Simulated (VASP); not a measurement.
Wanted: the native input for a VASP 6.6.1 run.

| Item | Value |
| --- | --- |
| Task | single point |
| Functional | PBE |
| Potentials or basis | VASP PAW PBE potentials, release 64 (P) |
| Cutoff | 500 eV |
| k mesh | 21 × 21 × 21 |
| Occupations | fermi-dirac, width 0.03 eV |
| Spin | no spin polarisation |
| Dipole correction | no |
| Further INCAR settings | ALGO = Normal; EDIFF = 1e-06; NBANDS = 8 |

The structure of P lies in POSCAR:

```
P
1.0
    2.4463354221      0.0000000000      0.0000000000
    0.0000000000      2.4463354221      0.0000000000
    0.0000000000      0.0000000000      2.4463354221
P
1
Direct
    0.0000000000      0.0000000000      0.0000000000
```

These files were run (other wordings do the same):

INCAR

```
PREC = Accurate
ENCUT = 500
EDIFF = 1E-6
ISMEAR = -1
SIGMA = 0.03
LREAL = F
LASPH = T
NELM = 120
ALGO = Normal
ISIF = 2
LWAVE = F
LCHARG = F
GGA = PE
NBANDS = 8
GGA_COMPAT = F
```

KPOINTS

```
Automatic mesh
0
Gamma
  21 21 21
```

Potentials or basis: VASP PAW PBE potentials, release 64 (P).

Command:

```sh
$ cat potpaw_PBE.64/P/POTCAR > POTCAR
$ mpirun -np 1 vasp_std > vasp.out
```

Results of the run:

```json
{
  "Pressure": "0.0 GPa"
}
```

It took 25 s on 1 thread of Intel Xeon 8259CL, with other jobs on the host, peak memory 0.13 GiB.
